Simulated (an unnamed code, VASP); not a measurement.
C: VASP beside the unnamed code

File INCAR:

```
  PREC = Accurate
  ENCUT = 600
  EDIFF = 1E-6
  ISMEAR = 0
  SIGMA = 0.1
  LREAL = F
  LASPH = T
  NELM = 100
  ALGO = Normal
  ISIF = 3
  LWAVE = F
  LCHARG = F
  GGA = PE
  IBRION = 2
  NSW = 90
  EDIFFG = -0.04
```

Contents of KPOINTS:

```
regular mesh
0
Gamma
  4 4 4
```

The input POSCAR:

```
C
1.0
    4.2095714900      0.0000000000      0.0000000000
    0.0000000000      3.8245575600      0.0000000000
    0.0000000000      0.0000000000      4.5901081200
C
12
Direct
    0.3325590500      0.0000000000      0.0000000000
    0.1674409500      0.0000000000      0.5000000000
    0.6674409500      0.0000000000      0.0000000000
    0.8325590500      0.0000000000      0.5000000000
    0.6785438200      0.6424874100      0.1059018100
    0.8214561800      0.3575125900      0.6059018100
    0.8214561800      0.6424874100      0.3940981900
    0.6785438200      0.3575125900      0.8940981900
    0.3214561800      0.3575125900      0.8940981900
    0.1785438200      0.6424874100      0.3940981900
    0.1785438200      0.3575125900      0.6059018100
    0.3214561800      0.6424874100      0.1059018100
```

Input for the unnamed code:

```yaml
crystal:
  lattice:
    - [4.20957149, 0.0, 0.0]
    - [0.0, 3.82455756, 0.0]
    - [0.0, 0.0, 4.59010812]
  atoms:
    - { symbol: C, position: [0.33255905, 0.0, 0.0] }
    - { symbol: C, position: [0.16744095, 0.0, 0.5] }
    - { symbol: C, position: [0.66744095, 0.0, 0.0] }
    - { symbol: C, position: [0.83255905, 0.0, 0.5] }
    - { symbol: C, position: [0.67854382, 0.64248741, 0.10590181] }
    - { symbol: C, position: [0.82145618, 0.35751259, 0.60590181] }
    - { symbol: C, position: [0.82145618, 0.64248741, 0.39409819] }
    - { symbol: C, position: [0.67854382, 0.35751259, 0.89409819] }
    - { symbol: C, position: [0.32145618, 0.35751259, 0.89409819] }
    - { symbol: C, position: [0.17854382, 0.64248741, 0.39409819] }
    - { symbol: C, position: [0.17854382, 0.35751259, 0.60590181] }
    - { symbol: C, position: [0.32145618, 0.64248741, 0.10590181] }
basis:
  ecutwfc: 420
kpoints:
  mp_grid: { grid: [4, 4, 4] }
hamiltonian:
  xc: pbe
scf:
  occupations: { method: gaussian, width: 0.1 }
  lower_state_search: "off"
output:
  forces: true
  stress: true
  eigenvalues: true
relax:
  adjacent_minimum: "off"
  f_tol: 0.04
  max_steps: 70
  cell: { stress_tol: 0.4 }
```

Alike in both runs: task relaxation of cell and atoms; functional PBE; k mesh 4 × 4 × 4; occupations gaussian, width 0.1 eV; no spin polarisation.

```csv
,VASP,unnamed code
version,VASP 6.6.1,unnamed code
potentials or method,"VASP PAW PBE potentials, release 64 (C)","scalar-relativistic, plane waves, PAW"
plane-wave cutoff (eV),600,420
valence electrons in the cell,48,48
```

|  | VASP | unnamed code | unnamed code less VASP |
| --- | --- | --- | --- |
| gap on the k mesh at the Fermi level, each at its own relaxed structure (eV) | 1.66 | 1.67 | +0.006 |
| relaxed volume (Å³/atom) | 7.81 | 7.82 | +0.010 |
| relaxed length of the cell vector where the two differ most in proportion (Å) | 5.006 | 5.012 | +0.0067 |

Noted on VASP's run: the volume moved by over 15 %.

Run times:

|  | VASP | unnamed code |
| --- | --- | --- |
| wall time | not given | 16 s |
| run on | 1 core | 1 thread |
| processor | AMD EPYC 7R13 (Zen 3) | AMD EPYC 9R45 (Zen 5) |
| launch command | `mpirun -np 1 vasp_std > vasp.out` | `dft run input.yaml --threads 1 --pin off --max-ram 2560MiB --backend cpu --events-out ev --progress --plain --runs-dir out` |

Each time is that of a single run on a host shared with other jobs, which can slow it. The unnamed code's time covers its whole relaxation, of 11 steps. The unnamed code was a development build. These times show the scale of the cost.
